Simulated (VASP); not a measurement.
# Pb (P6_3/mmc) in VASP: settings compared

The runs below take Pb through single point, with HSE06, PBE0.

Program: VASP 6.6.1. These are calculated values, not measurements. Logs are shortened: lines on timing, memory, paths and dates and some standing lists are left out, and cuts for length are marked.

## (1) The cell of the first run

The structure is hexagonal, space group P6_3/mmc (No. 194). The conventional cell has a = 3.548 Å, b = 3.548 Å, c = 5.700 Å, α = 90.00°, β = 90.00°, γ = 120.00°. Within 4.6 Å of Pb (site symmetry -6m2) lie 12 Pb at 3.51 to 3.55 Å.

This isn't the form of Pb at room conditions, which is fcc.

## (2) Single point, HSE06

POSCAR

```
Pb
1.0
    3.5482526220      0.0000000000      0.0000000000
   -1.7741263110      3.0728769098      0.0000000000
    0.0000000000      0.0000000000      5.6996356773
Pb
2
Direct
    0.6666666667      0.3333333333      0.7500000000
    0.3333333333      0.6666666667      0.2500000000
```

INCAR.step1

```
PREC = Accurate ; ENCUT = 520
EDIFF = 1E-5 ; ISMEAR = -1
SIGMA = 0.05 ; LREAL = False
LASPH = True ; NELM = 80
ALGO = Normal ; ISIF = 2
LWAVE = True ; LCHARG = False
NBANDS = 21 ; GGA = PE
KPAR = 2
```

INCAR.step2

```
PREC = Accurate ; ENCUT = 520
EDIFF = 1E-6 ; ISMEAR = -1
SIGMA = 0.05 ; LREAL = False
LASPH = True ; NELM = 80
ALGO = Normal ; ISIF = 2
LWAVE = False ; LCHARG = False
GGA = PE ; LHFCALC = True
HFSCREEN = 0.2079 ; PRECFOCK = Normal
NBANDS = 21 ; ISTART = 1
KPAR = 2
```

KPOINTS

```
Automatic mesh
0
Gamma
  6 6 4
```

Potentials or basis: VASP PAW PBE potentials, release 64 (Pb_d).

Command:

```
cat potpaw_PBE.64/Pb_d/POTCAR > POTCAR
cp INCAR.step1 INCAR
mpirun -np 2 vasp_std > vasp.out
cp INCAR.step2 INCAR
mpirun -np 2 vasp_std > vasp.out
```

OUTCAR:

```text
PREC = Accurate
   ENCUT = 520
   EDIFF = 1E-6
   ISMEAR = -1
   LREAL = False
   LASPH = True
   NELM = 80
   ISIF = 2
   GGA = PE
   LHFCALC = True
   HFSCREEN = 0.2079
   PRECFOCK = Normal
   ISTART = 1

 ion  position               nearest neighbor table
   1  0.667  0.333  0.750-   2 3.51   2 3.51   2 3.51   2 3.51   2 3.51   2 3.51
   2  0.333  0.667  0.250-   1 3.51   1 3.51   1 3.51   1 3.51   1 3.51   1 3.51

  LATTYP: Found a hexagonal cell.
 ALAT       =     3.5482526220
 C/A-ratio  =     1.6063218391

  Lattice vectors:

 A1 = (   3.5482526220,   0.0000000000,   0.0000000000)
 A2 = (  -1.7741263110,   3.0728769098,   0.0000000000)
 A3 = (   0.0000000000,   0.0000000000,   5.6996356773)

Analysis of symmetry for initial positions (statically):
=====================================================================
 Subroutine PRICEL returns:
 Original cell was already a primitive cell.

 Routine SETGRP: Setting up the symmetry group for a
 hexagonal supercell.

 Subroutine GETGRP returns: Found 24 space group operations
 (whereof 12 operations were pure point group operations)
 out of a pool of 24 trial point group operations.

The static configuration has the point symmetry D_3d.
 The point group associated with its full space group is D_6h.

Analysis of symmetry for dynamics (positions and initial velocities):
=====================================================================
 Subroutine PRICEL returns:
 Original cell was already a primitive cell.

 Routine SETGRP: Setting up the symmetry group for a
 hexagonal supercell.

 Subroutine GETGRP returns: Found 24 space group operations
 (whereof 12 operations were pure point group operations)
 out of a pool of 24 trial point group operations.

The dynamic configuration has the point symmetry D_3d.
 The point group associated with its full space group is D_6h.

 Subroutine INISYM returns: Found 24 space group operations
 (whereof 12 operations are pure point group operations),
 and found     1 'primitive' translations

----------------------------------------------------------------------------------------

                                     Primitive cell

  volume of cell :      62.1451

  direct lattice vectors                    reciprocal lattice vectors
     3.548252622  0.000000000  0.000000000     0.281828862  0.162713970  0.000000000
    -1.774126311  3.072876910  0.000000000     0.000000000  0.325427939  0.000000000
     0.000000000  0.000000000  5.699635677     0.000000000  0.000000000  0.175449811

  length of vectors
     3.548252622  3.548252622  5.699635677     0.325427939  0.325427939  0.175449811

  position of ions in fractional coordinates (direct lattice)
     0.666666667  0.333333333  0.750000000
     0.333333333  0.666666667  0.250000000

  ion indices of the primitive-cell ions
   primitive index   ion index
                 1           1
                 2           2

----------------------------------------------------------------------------------------

 KPOINTS: Automatic mesh

Automatic generation of k-mesh.
 Grid dimensions read from file:
 generate k-points for:    6    6    4

 Generating k-lattice:

  Cartesian coordinates                     Fractional coordinates (reciprocal lattice)
     0.046971477  0.027118995  0.000000000     0.166666667  0.000000000  0.000000000
     0.000000000  0.054237990  0.000000000     0.000000000  0.166666667  0.000000000
     0.000000000  0.000000000  0.043862453     0.000000000  0.000000000  0.250000000

  Length of vectors
     0.054237990  0.054237990  0.043862453

  Shift w.r.t. Gamma in fractional coordinates (k-lattice)
     0.000000000  0.000000000  0.000000000

 Subroutine IBZKPT returns following result:
 ===========================================

 Found     21 irreducible k-points:

 Following reciprocal coordinates:
            Coordinates               Weight
  0.000000  0.000000  0.000000      1.000000
  0.166667  0.000000  0.000000      6.000000
  0.333333  0.000000  0.000000      6.000000
  0.500000 -0.000000  0.000000      3.000000
  0.166667  0.166667  0.000000      6.000000
  0.333333  0.166667  0.000000     12.000000
[... 13 lines left out ...]
  0.333333  0.166667  0.500000     12.000000
  0.333333  0.333333  0.500000      2.000000
   k-points           NKPTS =     21   k-points in BZ     NKDIM =    144   number of bands    NBANDS=     21
   number of dos      NEDOS =    301   number of ions     NIONS =      2
   total plane-waves  NPLWV =  32928
   dimension x,y,z NGX =    28 NGY =   28 NGZ =   42
   dimension x,y,z NGXF=    56 NGYF=   56 NGZF=   84
   ions per type =               2
   NGX,Y,Z   is equivalent  to a cutoff of  13.12, 13.12, 12.25 a.u.
   NGXF,Y,Z  is equivalent  to a cutoff of  26.24, 26.24, 24.50 a.u.
 SYSTEM =  unknown system
   PREC   = accura    normal or accurate (medium, high low for compatibility)
   ISTART =      1    job   : 0-new  1-cont  2-samecut
   ICHARG =      0    charge: 1-file 2-atom 10-const
   ISPIN  =      1    spin polarized calculation?
   LNONCOLLINEAR =      F non collinear calculations
   LSORBIT =      F    spin-orbit coupling
   LASPH  =      T    aspherical Exc in radial PAW
   ENCUT  =  520.0 eV  38.22 Ry    6.18 a.u.   6.60  6.60 10.60*2*pi/ulx,y,z
   NELM   =     80;   NELMIN=  2; NELMDL=  0     # of ELM steps
   EDIFF  = 0.1E-05   stopping-criterion for ELM
   LREAL  =      F    real-space projection
   EDIFFG = 0.1E-04   stopping-criterion for IOM
   NSW    =      0    number of steps for IOM
   IBRION =     -1    ionic relax: 0-MD 1-quasi-New 2-CG
   NFREE  =      0    steps in history (QN), initial steepest desc. (CG)
   ISIF   =      2    stress and relaxation
   ISYM   =      3    0-nonsym 1-usesym 2-fastsym
   POTIM  = 0.5000    time-step for ionic-motion
   TEBEG  =    0.0;   TEEND  =   0.0 temperature during run
   PSTRESS=    0.0 pullay stress
   NELECT =      28.0000    total number of electrons
   NUPDOWN=      -1.0000    fix difference up-down
   EMIN   =  10.00;   EMAX   =-10.00  energy-range for DOS
   EFERMI =   0.00;   METHOD = LEGACY
   ISMEAR =    -1;   SIGMA  =   0.05  broadening in eV -4-tet -1-fermi 0-gaus
   EFERMI_NEDOS =   21; number of points for ismear=-14 and -15
   IALGO  =     38    algorithm
   IMIX   =      1    mixing-type and parameters
     AMIX     =   0.40;   BMIX     =  1.00
     AMIX_MAG =   1.60;   BMIX_MAG =  1.00
  volume/ion in A,a.u.               =      31.07       209.69
  Fermi-wavevector in a.u.,A,eV,Ry     =   1.255043  2.371687 21.430982  1.575133
  Thomas-Fermi vector in A             =   2.388819
   LORBIT       =      0    0 simple, 1 ext, 2 COOP (PROOUT), +10 PAW based schemes
   GGA     = PE    functional components
   LHFCALC =     T    Hartree Fock is set to
   PRECFOCK=normal    Normal, Fast or Accurate (Low or Medium for compatibility)
   ENCUT4O =  -1.0   cutoff for four orbital integrals eV
   NKREDX  =     1    reduce k-point grid by
   NKREDY  =     1    reduce k-point grid by
   NKREDZ  =     1    reduce k-point grid by
   AEXX    =    0.2500 exact exchange contribution
   HFSCREEN=    0.2079 screening length (either q_TF or 0.3 A-1)
   HFSCREENC=   0.2079 screening length for correlation (either q_TF or 0.3 A-1)
   ENCUTFOCK=  -1.0 apply spherical cutoff to Coloumb kernel
   IVDW    =     0    specifies the selected vdW correction
   LEPSILON=     F    determine dielectric tensor
   LRPA    =     F    only Hartree local field effects (RPA)
 non-spin polarized calculation
  energy-cutoff  :      520.00
  volume of cell :       62.15
 maximum number of plane-waves:      1701
 NGX is ok and might be reduce to    28

 number of electron      28.0000000 magnetization

 Free energy of the ion-electron system (eV)
  ---------------------------------------------------
  ext. energy  EPLUGINS =         0.00000000
  ---------------------------------------------------
  free energy    TOTEN  =        -8.05497696 eV

  energy without entropy =       -8.03926998  energy(sigma->0) =       -8.04712347

 E-fermi :   6.9221     XC(G=0):  -8.3537

 val. band max:        6.8788186541   @ k =   0.3333   0.1667   0.2500
 cond. band min:       7.0059457350   @ k =   0.3333   0.0000   0.2500
 fundamental gap:      0.1271270809
 Fermi energy:         6.9221300961

 k-point     1 :       0.0000    0.0000    0.0000
  band No.  band energies     occupation
      1     -12.0799      2.00000
      2     -12.0410      2.00000
      3     -12.0323      2.00000
      4     -12.0323      2.00000
      5     -12.0107      2.00000
      6     -12.0107      2.00000
[... 13 lines left out ...]
     20      16.4714      0.00000
     21      19.0894      0.00000

 k-point     2 :       0.1667    0.0000    0.0000
  band No.  band energies     occupation
      1     -12.0980      2.00000
      2     -12.0392      2.00000
      3     -12.0076      2.00000
      4     -12.0006      2.00000
      5     -11.9945      2.00000
      6     -11.9757      2.00000
[... 13 lines left out ...]
     20      17.5435      0.00000
     21      18.1343      0.00000

 k-point     3 :       0.3333    0.0000    0.0000
  band No.  band energies     occupation
      1     -12.1630      2.00000
      2     -12.0666      2.00000
      3     -12.0447      2.00000
      4     -12.0330      2.00000
      5     -11.9528      2.00000
      6     -11.9015      2.00000
[... 13 lines left out ...]
     20      16.2161      0.00000
     21      17.7265      0.00000

 k-point     4 :       0.5000   -0.0000    0.0000
  band No.  band energies     occupation
      1     -12.1934      2.00000
      2     -12.1038      2.00000
      3     -12.0581      2.00000
      4     -12.0506      2.00000
      5     -11.9272      2.00000
      6     -11.9193      2.00000
[... 13 lines left out ...]
     20      15.7345      0.00000
     21      17.4631      0.00000

 k-point     5 :       0.1667    0.1667    0.0000
  band No.  band energies     occupation
      1     -12.0791      2.00000
      2     -12.0755      2.00000
      3     -12.0528      2.00000
      4     -12.0188      2.00000
      5     -11.9658      2.00000
      6     -11.9406      2.00000
[... 13 lines left out ...]
     20      16.8387      0.00000
     21      17.5940      0.00000

 k-point     6 :       0.3333    0.1667    0.0000
  band No.  band energies     occupation
      1     -12.1213      2.00000
      2     -12.1156      2.00000
      3     -12.0248      2.00000
      4     -12.0183      2.00000
      5     -11.9356      2.00000
      6     -11.9304      2.00000
[... 13 lines left out ...]
     20      16.4241      0.00000
     21      20.6630      0.00000

 k-point     7 :       0.3333    0.3333    0.0000
  band No.  band energies     occupation
      1     -12.1426      2.00000
      2     -12.0040      2.00000
      3     -12.0040      2.00000
      4     -11.9789      2.00000
      5     -11.9789      2.00000
      6     -11.9501      2.00000
[... 13 lines left out ...]
     20      21.1159      0.00000
     21      21.1183      0.00000
[... 219 lines left out ...]
      1     -12.1153      2.00000
      2     -12.1153      2.00000
      3     -12.0491      2.00000
      4     -12.0491      2.00000
      5     -11.9301      2.00000
      6     -11.9301      2.00000
[... 13 lines left out ...]
     20      14.3402      0.00000
     21      17.6520      0.00000

 k-point    18 :       0.5000   -0.0000    0.5000
  band No.  band energies     occupation
      1     -12.1256      2.00000
      2     -12.1256      2.00000
      3     -12.0883      2.00000
      4     -12.0883      2.00000
      5     -11.9213      2.00000
      6     -11.9213      2.00000
[... 13 lines left out ...]
     20      14.2236      0.00000
     21      15.7648      0.00000

 k-point    19 :       0.1667    0.1667    0.5000
  band No.  band energies     occupation
      1     -12.0884      2.00000
      2     -12.0884      2.00000
      3     -12.0206      2.00000
      4     -12.0206      2.00000
      5     -11.9530      2.00000
      6     -11.9530      2.00000
[... 13 lines left out ...]
     20      16.9951      0.00000
     21      19.0678      0.00000

 k-point    20 :       0.3333    0.1667    0.5000
  band No.  band energies     occupation
      1     -12.0995      2.00000
      2     -12.0995      2.00000
      3     -12.0362      2.00000
      4     -12.0362      2.00000
      5     -11.9417      2.00000
      6     -11.9417      2.00000
[... 13 lines left out ...]
     20      16.1496      0.00000
     21      17.3648      0.00000

 k-point    21 :       0.3333    0.3333    0.5000
  band No.  band energies     occupation
      1     -12.0860      2.00000
      2     -12.0860      2.00000
      3     -11.9764      2.00000
      4     -11.9764      2.00000
      5     -11.9254      2.00000
      6     -11.9254      2.00000
[... 13 lines left out ...]
     20      16.5323      0.00000
     21      16.5540      0.00000

------------------------ aborting loop because EDIFF is reached ----------------------------------------

  FORCE on cell =-STRESS in cart. coord.  units (eV):
  Direction    XX          YY          ZZ          XY          YZ          ZX
  --------------------------------------------------------------------------------------
  -------------------------------------------------------------------------------------
  Total        0.2451140      0.2451140     -0.4128713     -0.0000000      0.0000000      0.0000000
  in kB        6.3193438      6.3193438    -10.6443339     -0.0000000      0.0000000      0.0000000
  external PRESSURE =       0.6647846 kB  Pullay stress =       0.0000000 kB

 VOLUME and BASIS-vectors are now :
 -----------------------------------------------------------------------------
  energy-cutoff  :      520.00
  volume of cell :       62.15
      direct lattice vectors                 reciprocal lattice vectors
     3.548252622  0.000000000  0.000000000     0.281828862  0.162713970  0.000000000
    -1.774126311  3.072876910  0.000000000     0.000000000  0.325427939  0.000000000
     0.000000000  0.000000000  5.699635677     0.000000000  0.000000000  0.175449811

 POSITION                                       TOTAL-FORCE (eV/Angst)
 -----------------------------------------------------------------------------------
      1.77413      1.02429      4.27473        -0.000000     -0.000000     -0.000000
     -0.00000      2.04858      1.42491         0.000000      0.000000      0.000000
 -----------------------------------------------------------------------------------
    total drift:                               -0.000000      0.000000     -0.000000

  FREE ENERGIE OF THE ION-ELECTRON SYSTEM (eV)
  ---------------------------------------------------
  free  energy   TOTEN  =        -8.0549769629 eV

  energy  without entropy=       -8.0392699833  energy(sigma->0) =       -8.04712347
```

Run time: 57 min. Hardware: 2 MPI ranks of Intel Xeon Platinum 8259CL at 2.50GHz (Skylake/Cascade Lake), shared host; peak memory 0.3 GiB.

Results:

| Property | Result |
| --- | --- |
| Free energy | -8.0550 eV |
| Pressure | 0.1 GPa |
| Band gap on the k mesh | zero (bands 14 and 15 overlap by 7.84 eV) |

Stress tensor (GPa, compression positive):
```
 0.63  0.00  0.00
 0.00  0.63  0.00
 0.00  0.00 -1.06
```

Levels at points of the mesh, in eV from the Fermi level:
| k point | band 10 | band 11 | band 12 | band 13 | band 14 | band 15 | band 16 | band 17 | band 18 | band 19 |
| --- | --- | --- | --- | --- | --- | --- | --- | --- | --- | --- |
| (0.00, 0.00, 0.00) | -18.72 | -12.90 | -8.73 | -4.58 | 5.85 | 5.85 | 7.76 | 7.76 | 8.44 | 9.03 |
| (0.50, 0.00, 0.00) | -18.70 | -9.17 | -7.82 | -3.13 | -1.49 | -0.53 | 1.89 | 2.20 | 6.09 | 6.37 |
| (0.00, 0.00, 0.50) | -18.78 | -11.55 | -11.55 | 1.07 | 1.07 | 6.78 | 6.78 | 6.78 | 6.78 | 9.74 |
| (0.50, 0.00, 0.50) | -18.71 | -8.28 | -8.28 | -4.07 | -4.07 | 3.69 | 3.69 | 3.97 | 3.97 | 7.30 |

Caveat: the PAW data sets were made with another functional, which shifts forces and pressure a little; spin-orbit coupling is left out, which moves the levels of the heavy elements.

## (3) Single point, PBE0

POSCAR is that of step 2.

INCAR.step1

```
SYSTEM = Pb
PREC = Accurate
ENCUT = 520
EDIFF = 1E-5
ISMEAR = -1
SIGMA = 0.05
LREAL = .FALSE.
LASPH = .TRUE.
NELM = 60
ALGO = Normal
ISIF = 2
LWAVE = .TRUE.
LCHARG = .FALSE.
GGA = PE
NBANDS = 21
KPAR = 2
```

INCAR.step2

```
SYSTEM = Pb
PREC = Accurate
ENCUT = 520
EDIFF = 1E-6
ISMEAR = -1
SIGMA = 0.05
LREAL = .FALSE.
LASPH = .TRUE.
NELM = 60
ALGO = Normal
ISIF = 2
LWAVE = .FALSE.
LCHARG = .FALSE.
GGA = PE
LHFCALC = .TRUE.
AEXX = 0.25
PRECFOCK = Normal
ISTART = 1
NBANDS = 21
KPAR = 2
```

KPOINTS

```
regular mesh
0
G
  6 6 4
  0 0 0
```

Potentials or basis: VASP PAW PBE potentials, release 64 (Pb_d).

Command:

```
cat potpaw_PBE.64/Pb_d/POTCAR > POTCAR
cp INCAR.step1 INCAR
mpirun -np 2 vasp_std > vasp.out
cp INCAR.step2 INCAR
mpirun -np 2 vasp_std > vasp.out
```

Wall time 77 min (2 MPI ranks of Intel Xeon Platinum 8375C at 2.90GHz (Ice Lake), shared host); peak memory 0.2 GiB.

It converged, with:

```
Free energy            : -8.9970 eV
Pressure               : -0.1 GPa
Band gap on the k mesh : zero (bands 14 and 15 overlap by 8.56 eV)
```

Stress tensor (GPa, compression positive):
```
 0.77  0.00  0.00
 0.00  0.77  0.00
 0.00  0.00 -1.76
```

Levels at points of the mesh, in eV from the Fermi level:
```
           k point  band 12  band 13  band 14  band 15  band 16  band 17
(0.00, 0.00, 0.00)    -9.05    -4.92     6.34     6.34     8.25     8.25
(0.50, 0.00, 0.00)    -8.15    -3.40    -1.71    -0.69     2.26     2.61
(0.00, 0.00, 0.50)   -11.89     1.45     1.45     7.26     7.26     7.26
(0.50, 0.00, 0.50)    -8.60    -4.41    -4.41     4.14     4.14     4.43
```

Caveat: the PAW data sets were made with another functional, which shifts forces and pressure a little; spin-orbit coupling is left out, which moves the levels of the heavy elements.

(Continued in part 2 of 2.)

The gap in the log of VASP goes by the Fermi energy; the results here count the filled bands.